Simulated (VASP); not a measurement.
A run of VASP 6.6.1:

POSCAR

```
LaZn5
1.0
    5.3821991272     -0.0000000029      0.0000000000
   -2.6910995611      4.6611211738      0.0000000000
    0.0000000000      0.0000000000      4.1836139100
La Zn
1 5
Direct
    0.0000000000      0.0000000000      0.0000000000
    0.3333333333      0.6666666667      0.0000000000
    0.6666666667      0.3333333333      0.0000000000
    0.5000000000      0.0000000000      0.5000000000
    0.5000000000      0.5000000000      0.5000000000
    0.0000000000      0.5000000000      0.5000000000
```

The input INCAR.step1:

```
SYSTEM = LaZn5
PREC = Accurate
ENCUT = 520
ISMEAR = -1
SIGMA = 0.1
LREAL = .FALSE.
LASPH = .TRUE.
NELM = 100
NBANDS = 44
GGA = PE
ALGO = Normal
EDIFF = 1E-4
LWAVE = .TRUE.
LCHARG = .FALSE.
```

Contents of INCAR.step2:

```
SYSTEM = LaZn5
PREC = Accurate
ENCUT = 520
EDIFF = 1E-6
ISMEAR = -1
SIGMA = 0.1
LREAL = .FALSE.
LASPH = .TRUE.
NELM = 100
ALGO = Normal
ISIF = 2
LWAVE = .FALSE.
LCHARG = .FALSE.
METAGGA = R2SCAN
LMIXTAU = .TRUE.
NBANDS = 44
ISTART = 1
```

File KPOINTS:

```
Automatic mesh
0
G
  7 7 8
  0 0 0
```

Potentials or basis: VASP PAW PBE potentials, release 64 (La, Zn).

Launch:

```console
$ cat potpaw_PBE.64/La/POTCAR potpaw_PBE.64/Zn/POTCAR > POTCAR
$ cp INCAR.step1 INCAR
$ mpirun -np 1 vasp_std > vasp.out
$ cp INCAR.step2 INCAR
$ mpirun -np 1 vasp_std > vasp.out
```

Hardware: 1 thread of Intel(R) Xeon(R) Platinum 8259CL CPU @ 2.50GHz (Skylake/Cascade Lake), with other jobs on the host.

**Question.** How long does it take, and how much memory?

**Answer.** Wall time 18 min on 1 thread of Intel(R) Xeon(R) Platinum 8259CL CPU @ 2.50GHz (Skylake/Cascade Lake), with other jobs on the host, peak memory 0.34 GiB. Counts: k points 40.
